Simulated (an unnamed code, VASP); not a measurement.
**SnW in VASP and in the unnamed code**

```
Sn W
1.0
     1.72357   -5.22742    0.00000
     1.72357    5.22742    0.00000
     0.00000    0.00000    4.43794
Sn W
2 2
Direct
  0.84357 0.15643 0.75000
  0.15643 0.84357 0.25000
  0.56699 0.43301 0.75000
  0.43301 0.56699 0.25000
```

Alike in both runs: task relaxation of cell and atoms; functional PBE; k mesh 6 × 6 × 4; occupations gaussian, width 0.1 eV; no spin polarisation.

|  | VASP | unnamed code |
| --- | --- | --- |
| version | VASP 6.6.1 | unnamed code |
| potentials or method | VASP PAW PBE potentials, release 64 (Sn_d, W_sv) | scalar-relativistic, plane waves, PAW |
| plane-wave cutoff (eV) | 600 | 420 |
| valence electrons in the cell | 56 | 56 |

|  | VASP | unnamed code | unnamed code less VASP |
| --- | --- | --- | --- |
| gap on the k mesh at the Fermi level, each at its own relaxed structure (eV) | none | none | - |
| relaxed volume (Å³/atom) | 19.98 | 19.95 | -0.025 |
| relaxed length of the cell vector where the two differ most in proportion (Å) | 5.517 | 5.513 | -0.0036 |

A gap of «none» marks a metal or a gap that the smearing closes.

Spin-orbit coupling is off throughout.
